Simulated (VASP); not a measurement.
# SrCl2 in VASP: a series of runs

The runs below take SrCl2 through single point, with PBE, r2SCAN.

All numbers are computed with VASP 6.6.1; they aren't measurements. Logs are shortened: lines on timing, memory, paths and dates and some standing lists are left out, and cuts for length are marked.

**1. The cell of the first run**

The cell holds a slab with vacuum, 3 atoms: a = 4.432 Å, b = 4.432 Å, c = 30.643 Å, α = 90.00°, β = 90.00°, γ = 120.00°.

**2. Single point, PBE**

The input, INCAR:

```
ALGO     = Normal         # electronic algorithm
DIPOL    = 0.5 0.5 0.294
EDIFF    = 1E-6           # SCF threshold, eV
ENCUT    = 520            # plane-wave cutoff, eV
GGA      = PE             # functional
IDIPOL   = 3            
ISIF     = 2              # what is computed and relaxed
ISMEAR   = 0              # smearing method
LASPH    = True           # aspherical terms in the spheres
LCHARG   = False          # write CHGCAR
LDIPOL   = True         
LREAL    = False          # projectors in reciprocal space
LWAVE    = False          # write WAVECAR
NBANDS   = 19             # bands
NELM     = 80             # most SCF steps
PREC     = Accurate       # precision mode
SIGMA    = 0.01           # smearing width, eV
```

The input, KPOINTS:

```
k-points
0
Gamma
  6 6 1
```

The input, POSCAR:

```
SrCl2
1.0
    4.4315527210      0.0000000000      0.0000000000
   -2.2157763605      3.8378372346      0.0000000000
    0.0000000000      0.0000000000     30.6433977160
Sr Cl
1 2
Direct
    0.0000000000      0.0000000000      0.2937011125
    0.3333333333      0.6666666667      0.3391457155
    0.6666666667      0.3333333333      0.2482565095
```

Potentials or basis: VASP PAW PBE potentials, release 64 (Sr_sv, Cl).

Command:

```bash
$ cat potpaw_PBE.64/Sr_sv/POTCAR potpaw_PBE.64/Cl/POTCAR > POTCAR
$ mpirun -np 1 vasp_std > vasp.out
```

OUTCAR:

```text
EDIFF = 1E-6
   ENCUT = 520
   GGA = PE
   ISIF = 2
   ISMEAR = 0
   LASPH = True
   LREAL = False
   NELM = 80
   PREC = Accurate

 ion  position               nearest neighbor table
   1  0.000  0.000  0.294-   2 2.91   3 2.91   3 2.91   2 2.91   3 2.91   2 2.91
   2  0.333  0.667  0.339-   1 2.91   1 2.91   1 2.91
   3  0.667  0.333  0.248-   1 2.91   1 2.91   1 2.91

  LATTYP: Found a hexagonal cell.
 ALAT       =     4.4315527210
 C/A-ratio  =     6.9148218797

  Lattice vectors:

 A1 = (   4.4315527210,   0.0000000000,   0.0000000000)
 A2 = (  -2.2157763605,   3.8378372346,   0.0000000000)
 A3 = (   0.0000000000,   0.0000000000,  30.6433977160)

Analysis of symmetry for initial positions (statically):
=====================================================================
 Subroutine PRICEL returns:
 Original cell was already a primitive cell.

 Routine SETGRP: Setting up the symmetry group for a
 hexagonal supercell.

 Subroutine GETGRP returns: Found 12 space group operations
 (whereof  6 operations were pure point group operations)
 out of a pool of 24 trial point group operations.

The static configuration has the point symmetry C_3v.
 The point group associated with its full space group is D_3d.

Analysis of symmetry for dynamics (positions and initial velocities):
=====================================================================
 Subroutine PRICEL returns:
 Original cell was already a primitive cell.

 Routine SETGRP: Setting up the symmetry group for a
 hexagonal supercell.

 Subroutine GETGRP returns: Found 12 space group operations
 (whereof  6 operations were pure point group operations)
 out of a pool of 24 trial point group operations.

The dynamic configuration has the point symmetry C_3v.
 The point group associated with its full space group is D_3d.

 Subroutine INISYM returns: Found 12 space group operations
 (whereof  6 operations are pure point group operations),
 and found     1 'primitive' translations

----------------------------------------------------------------------------------------

                                     Primitive cell

  volume of cell :     521.1700

  direct lattice vectors                    reciprocal lattice vectors
     4.431552721  0.000000000  0.000000000     0.225654542  0.130281711  0.000000000
    -2.215776361  3.837837235  0.000000000     0.000000000  0.260563421  0.000000000
     0.000000000  0.000000000 30.643397716     0.000000000  0.000000000  0.032633457

  length of vectors
     4.431552721  4.431552721 30.643397716     0.260563421  0.260563421  0.032633457

  position of ions in fractional coordinates (direct lattice)
     0.000000000  0.000000000  0.293701113
     0.333333333  0.666666667  0.339145716
     0.666666667  0.333333333  0.248256510

  ion indices of the primitive-cell ions
   primitive index   ion index
                 1           1
                 2           2
                 3           3

----------------------------------------------------------------------------------------

 KPOINTS: k-points

Automatic generation of k-mesh.
 Grid dimensions read from file:
 generate k-points for:    6    6    1

 Generating k-lattice:

  Cartesian coordinates                     Fractional coordinates (reciprocal lattice)
     0.037609090  0.021713618  0.000000000     0.166666667  0.000000000  0.000000000
     0.000000000  0.043427237  0.000000000     0.000000000  0.166666667  0.000000000
     0.000000000  0.000000000  0.032633457     0.000000000  0.000000000  1.000000000

  Length of vectors
     0.043427237  0.043427237  0.032633457

  Shift w.r.t. Gamma in fractional coordinates (k-lattice)
     0.000000000  0.000000000  0.000000000

 Subroutine IBZKPT returns following result:
 ===========================================

 Found      7 irreducible k-points:

 Following reciprocal coordinates:
            Coordinates               Weight
  0.000000  0.000000  0.000000      1.000000
  0.166667 -0.000000  0.000000      6.000000
  0.333333 -0.000000  0.000000      6.000000
  0.500000 -0.000000  0.000000      3.000000
  0.166667  0.166667  0.000000      6.000000
  0.333333  0.166667  0.000000     12.000000
  0.333333  0.333333  0.000000      2.000000
   k-points           NKPTS =      7   k-points in BZ     NKDIM =      7   number of bands    NBANDS=     19
   number of dos      NEDOS =    301   number of ions     NIONS =      3
   total plane-waves  NPLWV = 311040
   dimension x,y,z NGX =    36 NGY =   36 NGZ =  240
   dimension x,y,z NGXF=    72 NGYF=   72 NGZF=  480
   ions per type =               1   2
   NGX,Y,Z   is equivalent  to a cutoff of  13.51, 13.51, 13.02 a.u.
   NGXF,Y,Z  is equivalent  to a cutoff of  27.01, 27.01, 26.04 a.u.
 SYSTEM =  unknown system
   PREC   = accura    normal or accurate (medium, high low for compatibility)
   ISTART =      0    job   : 0-new  1-cont  2-samecut
   ICHARG =      2    charge: 1-file 2-atom 10-const
   ISPIN  =      1    spin polarized calculation?
   LNONCOLLINEAR =      F non collinear calculations
   LSORBIT =      F    spin-orbit coupling
   LASPH  =      T    aspherical Exc in radial PAW
   ENCUT  =  520.0 eV  38.22 Ry    6.18 a.u.   8.24  8.24 56.98*2*pi/ulx,y,z
   NELM   =     80;   NELMIN=  2; NELMDL= -5     # of ELM steps
   EDIFF  = 0.1E-05   stopping-criterion for ELM
   LREAL  =      F    real-space projection
   EDIFFG = 0.1E-04   stopping-criterion for IOM
   NSW    =      0    number of steps for IOM
   IBRION =     -1    ionic relax: 0-MD 1-quasi-New 2-CG
   NFREE  =      0    steps in history (QN), initial steepest desc. (CG)
   ISIF   =      2    stress and relaxation
   ISYM   =      2    0-nonsym 1-usesym 2-fastsym
   POTIM  = 0.5000    time-step for ionic-motion
   TEBEG  =    0.0;   TEEND  =   0.0 temperature during run
   PSTRESS=    0.0 pullay stress
   NELECT =      24.0000    total number of electrons
   NUPDOWN=      -1.0000    fix difference up-down
   EMIN   =  10.00;   EMAX   =-10.00  energy-range for DOS
   EFERMI =   0.00;   METHOD = LEGACY
   ISMEAR =     0;   SIGMA  =   0.01  broadening in eV -4-tet -1-fermi 0-gaus
   EFERMI_NEDOS =   21; number of points for ismear=-14 and -15
   IALGO  =     38    algorithm
   IMIX   =      4    mixing-type and parameters
     AMIX     =   0.40;   BMIX     =  1.00
     AMIX_MAG =   1.60;   BMIX_MAG =  1.00
  volume/ion in A,a.u.               =     173.72      1172.34
  Fermi-wavevector in a.u.,A,eV,Ry     =   0.586794  1.108879  4.684851  0.344327
  Thomas-Fermi vector in A             =   1.633415
   LORBIT       =      0    0 simple, 1 ext, 2 COOP (PROOUT), +10 PAW based schemes
   GGA     = PE    functional components
   LHFCALC =     F    Hartree Fock is set to
   AEXX    =    0.0000 exact exchange contribution
   IVDW    =     0    specifies the selected vdW correction
   LEPSILON=     F    determine dielectric tensor
   LRPA    =     F    only Hartree local field effects (RPA)
 non-spin polarized calculation
 Gauss-broadening in eV      SIGMA  =   0.01
  energy-cutoff  :      520.00
  volume of cell :      521.17
 maximum number of plane-waves:     14090
 NGX is ok and might be reduce to    36
   NGX = 17   NGY = 17   NGZ =113

 dipolmoment           0.000000      0.000000      0.000000 electrons x Angstroem

 number of electron      24.0000003 magnetization

 dipolmoment           0.000000      0.000000     -0.000000 electrons x Angstroem

 Free energy of the ion-electron system (eV)
  ---------------------------------------------------
  ext. energy  EPLUGINS =         0.00000000
  ---------------------------------------------------
  free energy    TOTEN  =       -12.63532257 eV

  energy without entropy =      -12.63532257  energy(sigma->0) =      -12.63532257

 E-fermi :  -6.5903     XC(G=0):  -1.7097

 val. band max:       -6.7199009397   @ k =   0.1667   0.1667   0.0000
 cond. band min:      -0.9070001967   @ k =   0.0000   0.0000   0.0000
 fundamental gap:      5.8129007430
 Fermi energy:        -6.5902558331

 k-point     1 :       0.0000    0.0000    0.0000
  band No.  band energies     occupation
      1     -39.0606      2.00000
      2     -21.3139      2.00000
      3     -21.0309      2.00000
      4     -21.0309      2.00000
      5     -19.1588      2.00000
      6     -18.6370      2.00000
[... 11 lines left out ...]
     18       1.2468      0.00000
     19       1.3715      0.00000

 k-point     2 :       0.1667   -0.0000    0.0000
  band No.  band energies     occupation
      1     -39.0585      2.00000
      2     -21.2771      2.00000
      3     -21.1504      2.00000
      4     -21.0408      2.00000
      5     -19.0093      2.00000
      6     -18.7024      2.00000
[... 11 lines left out ...]
     18       1.4881      0.00000
     19       1.6388      0.00000

 k-point     3 :       0.3333   -0.0000    0.0000
  band No.  band energies     occupation
      1     -39.0544      2.00000
      2     -21.3698      2.00000
      3     -21.1735      2.00000
      4     -21.0604      2.00000
      5     -18.9192      2.00000
      6     -18.6709      2.00000
[... 11 lines left out ...]
     18       2.3038      0.00000
     19       2.4220      0.00000

 k-point     4 :       0.5000   -0.0000    0.0000
  band No.  band energies     occupation
      1     -39.0523      2.00000
      2     -21.4565      2.00000
      3     -21.1264      2.00000
      4     -21.0701      2.00000
      5     -18.9867      2.00000
      6     -18.5594      2.00000
[... 11 lines left out ...]
     18       2.5010      0.00000
     19       2.5528      0.00000

 k-point     5 :       0.1667    0.1667    0.0000
  band No.  band energies     occupation
      1     -39.0554      2.00000
      2     -21.2875      2.00000
      3     -21.2223      2.00000
      4     -21.0706      2.00000
      5     -18.8209      2.00000
      6     -18.7896      2.00000
[... 11 lines left out ...]
     18       2.0228      0.00000
     19       2.1523      0.00000

 k-point     6 :       0.3333    0.1667    0.0000
  band No.  band energies     occupation
      1     -39.0523      2.00000
      2     -21.3950      2.00000
      3     -21.1646      2.00000
      4     -21.1137      2.00000
      5     -18.8832      2.00000
      6     -18.6433      2.00000
[... 11 lines left out ...]
     18       2.6345      0.00000
     19       2.8390      0.00000

 k-point     7 :       0.3333    0.3333    0.0000
  band No.  band energies     occupation
      1     -39.0513      2.00000
      2     -21.2984      2.00000
      3     -21.2984      2.00000
      4     -21.1208      2.00000
      5     -18.7427      2.00000
      6     -18.7427      2.00000
[... 11 lines left out ...]
     18       2.8963      0.00000
     19       3.3889      0.00000

------------------------ aborting loop because EDIFF is reached ----------------------------------------

 vacuum level on the upper side and lower side of the slab       (xc-potential included)        -0.006        -0.006

  FORCE on cell =-STRESS in cart. coord.  units (eV):
  Direction    XX          YY          ZZ          XY          YZ          ZX
  --------------------------------------------------------------------------------------
  -------------------------------------------------------------------------------------
  Total        0.3202643      0.3202643      0.1799095      0.0000000     -0.0000000     -0.0000000
  in kB        0.9845545      0.9845545      0.5530765      0.0000000     -0.0000000     -0.0000000
  external PRESSURE =       0.8407285 kB  Pullay stress =       0.0000000 kB

 VOLUME and BASIS-vectors are now :
 -----------------------------------------------------------------------------
  energy-cutoff  :      520.00
  volume of cell :      521.17
      direct lattice vectors                 reciprocal lattice vectors
     4.431552721  0.000000000  0.000000000     0.225654542  0.130281711  0.000000000
    -2.215776361  3.837837235  0.000000000     0.000000000  0.260563421  0.000000000
     0.000000000  0.000000000 30.643397716     0.000000000  0.000000000  0.032633457

 POSITION                                       TOTAL-FORCE (eV/Angst)
 -----------------------------------------------------------------------------------
      0.00000      0.00000      9.00000         0.000000      0.000000      0.000000
     -0.00000      2.55856     10.39258        -0.000000      0.000000      0.074659
      2.21578      1.27928      7.60742         0.000000      0.000000     -0.074659
 -----------------------------------------------------------------------------------
    total drift:                               -0.000000     -0.000000     -0.000001

  FREE ENERGIE OF THE ION-ELECTRON SYSTEM (eV)
  ---------------------------------------------------
  free  energy   TOTEN  =       -12.6353225688 eV

  energy  without entropy=      -12.6353225688  energy(sigma->0) =      -12.63532257

 vacuum level on the upper side and lower side of the slab         1.235         1.235
```

Run time: 4.1 min. Hardware: 1 thread of Intel Xeon 8259CL, shared host; peak memory 0.66 GiB.

What came out:

```yaml
Free_energy: -12.6353 eV
Largest_force: 0.075 eV/Å
Band_gap_on_the_k_mesh: 5.81 eV (least direct gap 5.90 eV)
```

Forces in eV/Å, atoms in the order of the input:
```
Sr   0.000  0.000  0.000
Cl   0.000  0.000  0.075
Cl   0.000  0.000 -0.075
```

[end of part 1 of 2]
